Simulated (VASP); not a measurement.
A run of VASP 6.6.1:

File INCAR:

```
SYSTEM = Al16BN15
PREC = Accurate ; ENCUT = 520
EDIFF = 1E-6 ; ISMEAR = -1
SIGMA = 0.01 ; LREAL = Auto
LASPH = .True. ; NELM = 200
ALGO = Normal ; ISIF = 2
LWAVE = .False. ; LCHARG = .False.
ISPIN = 2 ; MAGMOM = 0 0 0 0 0 0.03 0 0 0 0.04 0 0 0 0.03 0 0 0.13 0 0 0 0.14 0.01 0 0.01 0.14 0 0 0.02 0.01 0 0.01 0.67
LORBIT = 11 ; NUPDOWN = 2.0
GGA = PE ; NBANDS = 89
GGA_COMPAT = .False.
```

The input KPOINTS:

```
regular mesh
0
Gamma
  1 1 1
  0 0 0
```

File POSCAR:

```
Al16BN15
1.0
    6.2595139128      0.0000000578      0.0000000000
   -3.1297570064      5.4208980350      0.0000000000
    0.0000000000      0.0000000000     10.0348065929
Al N B
16 15 1
Direct
    0.3302367573      0.1644928639      0.2503114083
    0.1669053742      0.3379202595      0.4990114369
    0.3342255712      0.1714896005      0.7520798897
    0.1660817579      0.3343880206      1.0017359053
    0.3325132514      0.6674402366      0.2506343372
    0.1856670759      0.8546582558      0.5056528998
    0.3340315174      0.6665948703      0.7516705848
    0.1670935424      0.8344920245      0.9965393862
    0.8313924956      0.1649702008      0.2496385351
    0.6526806734      0.3205716169      0.5010063193
    0.8370450427      0.1700177970      0.7508145474
    0.6646388793      0.3311943769      0.9960279678
    0.8279531990      0.6590588757      0.2337586607
    0.6611883884      0.8461786998      0.5050313624
    0.8365714370      0.6688351058      0.7461977327
    0.6659505308      0.8342112378      0.9970827462
    0.3314951590      0.1738898521      0.4386448257
    0.1664291667      0.3323310513      0.1910549738
    0.3301069555      0.1696926594      0.9398599560
    0.1690816016      0.3348835430      0.6891737850
    0.3336948574      0.6746802004      0.4404499985
    0.1685111351      0.8315324923      0.1858036773
    0.3314973884      0.6668387830      0.9399357418
    0.1763872325      0.8388907605      0.6949855996
    0.8309447503      0.1712814433      0.4393303221
    0.6613742829      0.3223996187      0.1839770683
    0.8337567949      0.1689322603      0.9391992579
    0.6672785662      0.3307394735      0.6921925998
    0.6652477546      0.8321758882      0.1866404749
    0.8313780525      0.6677572301      0.9382047102
    0.6681344926      0.8352701841      0.6930090874
    0.8402060358      0.6707642185      0.4404797730
```

Potentials or basis: VASP PAW PBE potentials, release 64 (Al, N, B).

Run with:

```console
$ cat potpaw_PBE.64/Al/POTCAR potpaw_PBE.64/N/POTCAR potpaw_PBE.64/B/POTCAR > POTCAR
$ mpirun -np 1 vasp_gam > vasp.out
```

Hardware: 1 thread of Intel Xeon 8481C, with other jobs on the host.

Q: How long does it take, and how much memory?

A: Wall time 2.6 min on 1 thread of Intel Xeon 8481C (shared host), peak memory 0.55 GiB. Counts: scf iterations 17, k points 1.
